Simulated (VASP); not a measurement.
A run of VASP 6.6.1:

Contents of POSCAR:

```
AlV2C
1.0
    2.9987682306      0.0000000000      0.0000000000
   -1.4993841153      2.5970094677      0.0000000000
    0.0000000000      0.0000000000     13.6093433409
Al V C
2 4 2
Direct
    0.3333333300      0.6666666700      0.2500000000
    0.6666666700      0.3333333300      0.7500000000
    0.3333333300      0.6666666700      0.5863842200
    0.6666666700      0.3333333300      0.4136157800
    0.6666666700      0.3333333300      0.0863842200
    0.3333333300      0.6666666700      0.9136157800
    0.0000000000      0.0000000000      0.0000000000
    0.0000000000      0.0000000000      0.5000000000
```

The input INCAR.step1:

```
PREC = Accurate ; ENCUT = 520
ISMEAR = 0 ; SIGMA = 0.05
LREAL = False ; LASPH = True
NELM = 100 ; NBANDS = 43
GGA = PE ; ALGO = Normal
EDIFF = 1E-4 ; LWAVE = True
LCHARG = False
```

File INCAR.step2:

```
PREC = Accurate ; ENCUT = 520
EDIFF = 1E-7 ; ISMEAR = 0
SIGMA = 0.05 ; LREAL = False
LASPH = True ; NELM = 100
ALGO = Normal ; ISIF = 2
LWAVE = False ; LCHARG = False
METAGGA = R2SCAN ; LMIXTAU = True
NBANDS = 43 ; ISTART = 1
```

Contents of KPOINTS:

```
regular mesh
0
Gamma
  15 15 4
```

Potentials or basis: VASP PAW PBE potentials, release 64 (Al, V_sv, C).

Run with:

```console
$ cat potpaw_PBE.64/Al/POTCAR potpaw_PBE.64/V_sv/POTCAR potpaw_PBE.64/C/POTCAR > POTCAR
$ cp INCAR.step1 INCAR
$ mpirun -np 1 vasp_std > vasp.out
$ cp INCAR.step2 INCAR
$ mpirun -np 1 vasp_std > vasp.out
```

Hardware: 1 thread of Intel(R) Xeon(R) Platinum 8488C (Sapphire Rapids) (shared host).

Estimate the wall time of this run.

It took 21 min on 1 thread of Intel(R) Xeon(R) Platinum 8488C (Sapphire Rapids), with other jobs on the host, peak memory 0.46 GiB. Counts: k points 81.
